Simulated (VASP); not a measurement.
Bi2TeSe2, 5 atoms in the cell. It takes space group R-3m (No. 166, trigonal). Conventional cell: a = 4.058 Å, b = 4.058 Å, c = 30.011 Å, α = 90.00°, β = 90.00°, γ = 120.00°. Within 3.8 Å of Bi (site symmetry 3m) lie 3 Se at 2.90 Å and 3 Te at 3.04 Å. Te (site symmetry -3m) has 6 Bi at 3.04 Å and 6 Te at 4.06 Å within 4.1 Å. Se (site symmetry 3m) has 3 Bi at 2.90 Å and 3 Se at 3.57 Å within 3.8 Å.  This cell differs from its parent crystal: strain -0.030 along x and y, +0.030 along z.

- Program: VASP 6.6.1
- Task: single point
- Functional: r2SCAN
- Potentials or basis: VASP PAW PBE potentials, release 64 (Bi_d, Te, Se)
- Cutoff: 520 eV
- k mesh: 6 × 6 × 6
- Occupations: gaussian, width 0.05 eV
- Spin: no spin polarisation
- Dipole correction: no
- Further INCAR settings: ALGO = Normal; EDIFF = 1e-07; NBANDS = 32

Potentials or basis: VASP PAW PBE potentials, release 64 (Bi_d, Te, Se).

Launch:

```console
$ cat potpaw_PBE.64/Bi_d/POTCAR potpaw_PBE.64/Te/POTCAR potpaw_PBE.64/Se/POTCAR > POTCAR
$ cp INCAR.step1 INCAR
$ mpirun -np 1 vasp_std > vasp.out
$ cp INCAR.step2 INCAR
$ mpirun -np 1 vasp_std > vasp.out
```

Hardware: 1 thread of Intel(R) Xeon(R) 6975P-C (Granite Rapids), with other jobs on the host.

**Question.** How long does it take, and how much memory?

**Answer.** Run time: 37 min on 1 thread of Intel(R) Xeon(R) 6975P-C (Granite Rapids), with other jobs on the host, peak memory 1.2 GiB. Counts: k points 32.
